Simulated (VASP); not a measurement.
# Cs3La (P4/mmm) in VASP: single point with PBE

Aim: the single point of Cs3La with PBE.

Everything below comes from runs of VASP 6.6.1. Logs are shortened: lines on timing, memory, paths and dates and some standing lists are left out, and cuts for length are marked.

## 1. The cell of the first run

The structure is tetragonal, space group P4/mmm (No. 123). The conventional cell has a = 4.407 Å, b = 4.407 Å, c = 16.073 Å, α = 90.00°, β = 90.00°, γ = 90.00°. Cs (site symmetry 4mm) has 8 Cs at 4.41 to 5.58 Å and 4 La at 4.62 Å within 5.8 Å. Cs (site symmetry 4/mmm) has 12 Cs at 4.41 to 5.58 Å within 5.8 Å. Within 5.8 Å of La (site symmetry 4/mmm) lie 4 La at 4.41 Å and 8 Cs at 4.62 Å.

The cell was generated, and may not be a known phase.

## 2. Single point, PBE

The input, INCAR:

```
SYSTEM = Cs3La
ALGO = Normal ; EDIFF = 1E-6
ENCUT = 520 ; GGA = PE
ISIF = 2 ; ISMEAR = 0
LASPH = .True. ; LCHARG = .True.
LELF = .True. ; LREAL = .False.
LVHAR = .True. ; LWAVE = .False.
NBANDS = 27 ; NELM = 100
PREC = Accurate ; SIGMA = 0.1
```

The input, KPOINTS:

```
k-points
0
Gamma
  10 10 4
  0 0 0
```

The input, POSCAR:

```
Cs3La
1.0
    4.4068132572      0.0000000000      0.0000000000
    0.0000000000      4.4068132572      0.0000000000
    0.0000000000      0.0000000000     16.0726764535
Cs La
3 1
Direct
    0.5000000000      0.5000000000      0.2123080761
    0.5000000000      0.5000000000      0.7876919239
    0.0000000000      0.0000000000      0.5000000000
    0.0000000000      0.0000000000      0.0000000000
```

Potentials or basis: VASP PAW PBE potentials, release 64 (Cs_sv, La).

Command:

```bash
cat potpaw_PBE.64/Cs_sv/POTCAR potpaw_PBE.64/La/POTCAR > POTCAR
mpirun -np 1 vasp_std > vasp.out
```

OUTCAR:

```text
SYSTEM = Cs3La
   EDIFF = 1E-6
   ENCUT = 520
   GGA = PE
   ISIF = 2
   ISMEAR = 0
   LASPH = .True.
   LREAL = .False.
   NELM = 100
   PREC = Accurate

 ion  position               nearest neighbor table
   1  0.500  0.500  0.212-
   2  0.500  0.500  0.788-
   3  0.000  0.000  0.500-
   4  0.000  0.000  0.000-

  LATTYP: Found a simple tetragonal cell.
 ALAT       =     4.4068132572
 C/A-ratio  =     3.6472333896

  Lattice vectors:

 A1 = (   4.4068132572,   0.0000000000,   0.0000000000)
 A2 = (   0.0000000000,   4.4068132572,   0.0000000000)
 A3 = (   0.0000000000,   0.0000000000,  16.0726764535)

Analysis of symmetry for initial positions (statically):
=====================================================================
 Subroutine PRICEL returns:
 Original cell was already a primitive cell.

 Routine SETGRP: Setting up the symmetry group for a
 simple tetragonal supercell.

 Subroutine GETGRP returns: Found 16 space group operations
 (whereof 16 operations were pure point group operations)
 out of a pool of 16 trial point group operations.

The static configuration has the point symmetry D_4h.

Analysis of symmetry for dynamics (positions and initial velocities):
=====================================================================
 Subroutine PRICEL returns:
 Original cell was already a primitive cell.

 Routine SETGRP: Setting up the symmetry group for a
 simple tetragonal supercell.

 Subroutine GETGRP returns: Found 16 space group operations
 (whereof 16 operations were pure point group operations)
 out of a pool of 16 trial point group operations.

The dynamic configuration has the point symmetry D_4h.

 Subroutine INISYM returns: Found 16 space group operations
 (whereof 16 operations are pure point group operations),
 and found     1 'primitive' translations

----------------------------------------------------------------------------------------

                                     Primitive cell

  volume of cell :     312.1314

  direct lattice vectors                    reciprocal lattice vectors
     4.406813257  0.000000000  0.000000000     0.226921347  0.000000000  0.000000000
[... 84 lines left out ...]
   ISPIN  =      1    spin polarized calculation?
   LNONCOLLINEAR =      F non collinear calculations
   LSORBIT =      F    spin-orbit coupling
   LASPH  =      T    aspherical Exc in radial PAW
   ENCUT  =  520.0 eV  38.22 Ry    6.18 a.u.   8.19  8.19 29.88*2*pi/ulx,y,z
   NELM   =    100;   NELMIN=  2; NELMDL= -5     # of ELM steps
   EDIFF  = 0.1E-05   stopping-criterion for ELM
   LREAL  =      F    real-space projection
   EDIFFG = 0.1E-04   stopping-criterion for IOM
   NSW    =      0    number of steps for IOM
   IBRION =     -1    ionic relax: 0-MD 1-quasi-New 2-CG
   NFREE  =      0    steps in history (QN), initial steepest desc. (CG)
   ISIF   =      2    stress and relaxation
   ISYM   =      2    0-nonsym 1-usesym 2-fastsym
   POTIM  = 0.5000    time-step for ionic-motion
   TEBEG  =    0.0;   TEEND  =   0.0 temperature during run
   PSTRESS=    0.0 pullay stress
   NELECT =      38.0000    total number of electrons
   NUPDOWN=      -1.0000    fix difference up-down
   EMIN   =  10.00;   EMAX   =-10.00  energy-range for DOS
   EFERMI =   0.00;   METHOD = LEGACY
   ISMEAR =     0;   SIGMA  =   0.10  broadening in eV -4-tet -1-fermi 0-gaus
   EFERMI_NEDOS =   21; number of points for ismear=-14 and -15
   IALGO  =     38    algorithm
   IMIX   =      4    mixing-type and parameters
     AMIX     =   0.40;   BMIX     =  1.00
     AMIX_MAG =   1.60;   BMIX_MAG =  1.00
  volume/ion in A,a.u.               =      78.03       526.59
  Fermi-wavevector in a.u.,A,eV,Ry     =   0.811379  1.533283  8.957194  0.658335
  Thomas-Fermi vector in A             =   1.920727
   LORBIT       =      0    0 simple, 1 ext, 2 COOP (PROOUT), +10 PAW based schemes
   GGA     = PE    functional components
   LHFCALC =     F    Hartree Fock is set to
   AEXX    =    0.0000 exact exchange contribution
   IVDW    =     0    specifies the selected vdW correction
   LEPSILON=     F    determine dielectric tensor
   LRPA    =     F    only Hartree local field effects (RPA)
 non-spin polarized calculation
 Gauss-broadening in eV      SIGMA  =   0.10
  energy-cutoff  :      520.00
  volume of cell :      312.13
 maximum number of plane-waves:      8444
 NGX is ok and might be reduce to    36

 number of electron      38.0000000 magnetization

 Free energy of the ion-electron system (eV)
  ---------------------------------------------------
  ext. energy  EPLUGINS =         0.00000000
  ---------------------------------------------------
  free energy    TOTEN  =        -5.66010206 eV

  energy without entropy =       -5.61421514  energy(sigma->0) =       -5.63715860

 E-fermi :   1.7943     XC(G=0):  -6.5480

 val. band max:        1.7783918985   @ k =   0.5000   0.3000   0.0000
 cond. band min:       1.7967664543   @ k =   0.4000   0.3000   0.5000
 fundamental gap:      0.0183745558
 Fermi energy:         1.7942773079

 k-point     1 :       0.0000    0.0000    0.0000
  band No.  band energies     occupation
      1     -32.3448      2.00000
      2     -22.1982      2.00000
      3     -21.5101      2.00000
      4     -21.5099      2.00000
      5     -16.0171      2.00000
      6     -15.8361      2.00000
[... 709 lines left out ...]
     26       2.3480      0.00000
     27       2.3686      0.00000

 [... further k-points ...]

------------------------ aborting loop because EDIFF is reached ----------------------------------------

  FORCE on cell =-STRESS in cart. coord.  units (eV):
  Direction    XX          YY          ZZ          XY          YZ          ZX
  --------------------------------------------------------------------------------------
  -------------------------------------------------------------------------------------
  Total        0.0443819      0.0443819      0.0771474      0.0000000      0.0000000     -0.0000000
  in kB        0.2278131      0.2278131      0.3959993      0.0000000      0.0000000     -0.0000000
  external PRESSURE =       0.2838751 kB  Pullay stress =       0.0000000 kB

 VOLUME and BASIS-vectors are now :
 -----------------------------------------------------------------------------
  energy-cutoff  :      520.00
  volume of cell :      312.13
      direct lattice vectors                 reciprocal lattice vectors
     4.406813257  0.000000000  0.000000000     0.226921347  0.000000000  0.000000000
     0.000000000  4.406813257  0.000000000     0.000000000  0.226921347  0.000000000
     0.000000000  0.000000000 16.072676454     0.000000000  0.000000000  0.062217391

 POSITION                                       TOTAL-FORCE (eV/Angst)
 -----------------------------------------------------------------------------------
      2.20341      2.20341      3.41236        -0.000000      0.000000      0.005992
      2.20341      2.20341     12.66032         0.000000     -0.000000     -0.005992
      0.00000      0.00000      8.03634        -0.000000     -0.000000      0.000000
      0.00000      0.00000      0.00000        -0.000000     -0.000000      0.000000
 -----------------------------------------------------------------------------------
    total drift:                                0.000000      0.000000      0.000000

  FREE ENERGIE OF THE ION-ELECTRON SYSTEM (eV)
  ---------------------------------------------------
  free  energy   TOTEN  =        -5.6601020578 eV

  energy  without entropy=       -5.6142151393  energy(sigma->0) =       -5.63715860
```

OSZICAR:

```text
N       E                     dE             d eps       ncg     rms          rms(c)
DAV:   1     0.412793552921E+03    0.41279E+03   -0.12688E+04  3402   0.121E+03
DAV:   2     0.767804304033E+02   -0.33601E+03   -0.32019E+03  4985   0.249E+02
DAV:   3    -0.248625052983E+01   -0.79267E+02   -0.78732E+02  4518   0.151E+02
DAV:   4    -0.715846323686E+01   -0.46722E+01   -0.44154E+01  5764   0.352E+01
[... 20 lines left out ...]
DAV:  25    -0.566013156895E+01    0.56004E-04   -0.11615E-04  4876   0.508E-02    0.258E-02
DAV:  26    -0.566011427018E+01    0.17299E-04   -0.40996E-04  5276   0.788E-02    0.536E-02
DAV:  27    -0.566009828095E+01    0.15989E-04   -0.14530E-04  4820   0.508E-02    0.924E-03
DAV:  28    -0.566010106049E+01   -0.27795E-05   -0.48227E-05  4956   0.313E-02    0.216E-02
DAV:  29    -0.566010205782E+01   -0.99733E-06   -0.22017E-06  3769   0.569E-03
   1 F= -.56601021E+01 E0= -.56371586E+01  d E =-.458869E-01
```

stdout:

```text
POSCAR found type information on POSCAR CsLa
 POSCAR found :  2 types and       4 ions
 scaLAPACK will be used
 LDA part: xc-table for (Slater+PW92), standard interpolation
 POSCAR, INCAR and KPOINTS ok, starting setup
 FFT: planning ... GRIDC
 FFT: planning ... GRID_SOFT
 FFT: planning ... GRID
 WAVECAR not read
 entering main loop
```

Run time: 19 min. Hardware: 1 thread of Intel Xeon Platinum 8259CL at 2.50GHz (Skylake/Cascade Lake), shared host; peak memory 0.78 GiB.

What came out:

* Free energy: -5.6601 eV
* Pressure: 0.0 GPa
* Largest force: 0.006 eV/Å
* Band gap on the k mesh: zero (bands 19 and 20 overlap by 0.68 eV)

Forces in eV/Å, atoms in the order of the input:
```
Cs   0.000  0.000  0.006
Cs   0.000  0.000 -0.006
Cs   0.000  0.000  0.000
La   0.000  0.000  0.000
```

Levels at points of the mesh, in eV from the Fermi level:
```csv
k point,band 15,band 16,band 17,band 18,band 19,band 20,band 21,band 22,band 23,band 24
"(0.00, 0.00, 0.00)",-9.92,-9.92,-2.26,-1.44,-1.02,-0.52,-0.23,0.42,0.43,0.53
"(0.50, 0.00, 0.00)",-9.88,-9.88,-0.87,-0.39,0.14,0.20,0.43,0.43,0.46,0.48
"(0.50, 0.50, 0.00)",-10.01,-10.00,-0.55,-0.22,0.06,0.06,0.10,0.34,0.46,0.46
"(0.00, 0.00, 0.50)",-9.92,-9.92,-2.20,-1.67,-0.72,-0.54,-0.23,0.42,0.43,0.50
"(0.50, 0.00, 0.50)",-9.88,-9.88,-0.86,-0.36,0.01,0.14,0.43,0.45,0.46,0.48
"(0.50, 0.50, 0.50)",-10.01,-10.00,-0.54,-0.20,0.07,0.07,0.08,0.29,0.46,0.46
```

Caveat: spin-orbit coupling is left out, which moves the levels of the heavy elements.
